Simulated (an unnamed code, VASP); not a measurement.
# Ni: VASP beside the unnamed code

```
Ni
1.0
     0.00000    1.71250    1.71250
     1.71250    0.00000    1.71250
     1.71250    1.71250    0.00000
Ni
1
Direct
  0.00000 0.00000 0.00000
```

Alike in both runs: functional LDA; k mesh 21 × 21 × 21; occupations fermi-dirac, width 0.1 eV; collinear spin.

The unnamed code relaxed the structure, and its values are those at the end. VASP's run is a single point on that final structure, the one shown.

```csv
,VASP,unnamed code
version,VASP 6.6.1,unnamed code
potentials or method,"VASP PAW LDA potentials, release 64 (Ni)","PAW with the unnamed code's default frozen-core files, scalar-relativistic"
plane-wave cutoff (eV),520,420
valence electrons in the cell,10,18
```

```tsv
	VASP	unnamed code	unnamed code less VASP
pressure (GPa)	-0.1	0.0	+0.11
net moment per atom (μB)	0.55	0.57	+0.022
size of the moment on the site where the two differ most (μB)	0.55	0.59	+0.046
```

LDA's correlation is that of Perdew and Zunger in VASP and of Perdew and Wang (1992) in the unnamed code. Site moments also hang on the region over which each program counts them. VASP's potentials hold 10 valence electrons a cell and the unnamed code's 18, so a difference there can come from the potentials and not from the codes.

How long it took:

|  | VASP | unnamed code |
| --- | --- | --- |
| wall time | not given | 9.6 s |
| run on | 1 core | 3 threads |
| processor | Intel Xeon 6975P-C (Granite Rapids) | Intel Xeon 6975P-C (Granite Rapids) |
| launch command | `mpirun -np 1 vasp_std > vasp.out` | `dft run input.yaml --threads 3 --pin off --max-ram 9216MiB --backend cpu --events-out ev --progress --plain --runs-dir out` |

Each run was timed once on a host shared with other jobs, which can slow it. The unnamed code's time covers its whole relaxation, of 5 steps. The unnamed code was a development build. These times show the scale of the cost.
